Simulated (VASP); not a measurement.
Input of a VASP 6.6.1 run:

Contents of INCAR:

```
SYSTEM = Na3B2
PREC = Accurate
ENCUT = 520
EDIFF = 1E-7
ISMEAR = 0
SIGMA = 0.1
LREAL = .False.
LASPH = .True.
NELM = 60
ALGO = Fast
ISIF = 2
LWAVE = .False.
LCHARG = .False.
GGA = PE
NBANDS = 22
```

File KPOINTS:

```
regular mesh
0
Gamma
  12 12 6
  0 0 0
```

File POSCAR:

```
Na3B2
1.0
    3.8506280852      0.0000000000      0.0000000000
   -1.9253140426      3.3347417423      0.0000000000
    0.0000000000      0.0000000000      8.3099969777
Na B
3 2
Direct
    0.0000000000      0.0000000000      0.0000000000
    0.3333333333      0.6666666667      0.6867438795
    0.6666666667      0.3333333333      0.3132561205
    0.3333333333      0.6666666667      0.0069345340
    0.6666666667      0.3333333333      0.9930654660
```

Potentials or basis: VASP PAW PBE potentials, release 64 (Na_pv, B).

Run with:

```console
$ cat potpaw_PBE.64/Na_pv/POTCAR potpaw_PBE.64/B/POTCAR > POTCAR
$ mpirun -np 1 vasp_std > vasp.out
```

(1) What does it give for the band gap on the k mesh?

(2) Estimate the pressure.

(3) What does it give for the largest force?

## Answers

(1) zero (an odd number of electrons rules out a gap without spin polarisation).

(2) 0.1 GPa.

(3) 0.005 eV/Å.

Timing: the PBE single point behind this (5 atoms in its input) took 8.8 min of wall time on one MPI rank of AMD EPYC 7R13. The host was shared with other jobs.
